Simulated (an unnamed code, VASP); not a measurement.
C: VASP beside the unnamed code

```xyz
10
Lattice="0.0000 1.4192 -3.2830 -2.4581 0.0000 0.0000 2.0484 10.6156 2.5854" Properties=species:S:1:pos:R:3 pbc="T T T"
C     0.9832    8.7989    0.9841
C    -1.4749    1.7030   -2.2989
C    -0.2458    3.8318   -2.2989
C    -1.4749    4.5414    0.9841
C    -0.2458    6.6701    0.9841
C    -0.2458    2.4126   -2.2973
C    -1.4749    3.1222    0.9857
C    -0.2458    5.2510    0.9857
C    -1.4749    7.3797    0.9857
C    -0.2458    9.5085    0.9857
```

Alike in both runs: task single point; functional PBEsol; dispersion D3(BJ); k mesh 8 × 11 × 3; occupations gaussian, width 0.05 eV; no spin polarisation.

|  | VASP | unnamed code |
| --- | --- | --- |
| version | VASP 6.6.1 | unnamed code |
| potentials or method | VASP PAW PBE potentials, release 64 (C) | scalar-relativistic, plane waves, PAW |
| plane-wave cutoff (eV) | 520 | 520 |
| valence electrons in the cell | 40 | 40 |

VASP gave:

```
gap on the k mesh at the Fermi level (eV)                     : none
pressure (GPa)                                                : -3.0
traceless stress, the component that is largest in VASP (GPa) : -2.43
rms of the force components (eV/Å)                            : 0.716
```

Q: Which values does the unnamed code return?

A: gap on the k mesh at the Fermi level (eV): none; pressure (GPa): -3.7; traceless stress, the component that is largest in VASP (GPa): -2.69; rms of the force components (eV/Å): 0.718.

VASP's potentials were made for PBE, not for PBEsol, and the unnamed code warns of the same on its side. Atom by atom the forces differ by 0.017 eV/Å (rms over components). A gap of «none» marks a metal or a gap that the smearing closes.

Run times:

- unnamed code: 37 s of wall time on 2 threads of an Arm Neoverse N1, started by `dft run input.yaml --threads 2 --pin off --max-ram 4096MiB --backend cpu --events-out ev --progress --plain --runs-dir out`.

Each time is that of a single run on a host shared with other jobs, which can slow it. A run may also have computed things that aren't shown. The unnamed code was a development build. These times show the scale of the cost.
